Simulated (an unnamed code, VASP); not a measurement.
## One calculation of Ta2C, two programs

```xyz
3
Lattice="1.5902 0.9181 4.8028 -1.5902 0.9181 4.8028 0.0000 -1.8362 4.8028" Properties=species:S:1:pos:R:3 pbc="T T T"
Ta    0.0000    0.0000   10.8064
Ta    0.0000    0.0000    3.6021
C     0.0000    0.0000    0.0000
```

Alike in both runs: task relaxation of cell and atoms; functional PBE; k mesh 6 × 6 × 6; occupations gaussian, width 0.1 eV; no spin polarisation.

```csv
,VASP,unnamed code
version,VASP 6.6.1,unnamed code
potentials or method,"VASP PAW PBE potentials, release 64 (Ta_pv, C), cutoff 600 eV","scalar-relativistic, plane waves, PAW"
valence electrons in the cell,26,30
```

|  | VASP | unnamed code | unnamed code less VASP |
| --- | --- | --- | --- |
| gap on the k mesh at the Fermi level, each at its own relaxed structure (eV) | none | none | - |
| relaxed volume (Å³/atom) | 14.07 | 14.05 | -0.017 |
| relaxed cell length with the largest relative difference (Å) | 5.342 | 5.339 | -0.0035 |

A gap of «none» marks a metal or a gap that the smearing closes. VASP's potentials hold 26 valence electrons a cell and the unnamed code's 30, so a difference there can come from the potentials and not from the codes.

The k mesh is coarse, so the values compare programs but aren't converged. Spin-orbit coupling is off throughout.

Run times:

- unnamed code: 7.5 s of wall time on 1 thread of an Intel Xeon 6975P-C (Granite Rapids), started by `dft run input.yaml --threads 1 --pin off --max-ram 2560MiB --backend cpu --events-out ev --progress --plain --runs-dir out`.

Each time is that of a single run on a host shared with other jobs, which can slow it. The unnamed code's time covers its whole relaxation, of 9 steps. The unnamed code was a development build. These times show the scale of the cost.
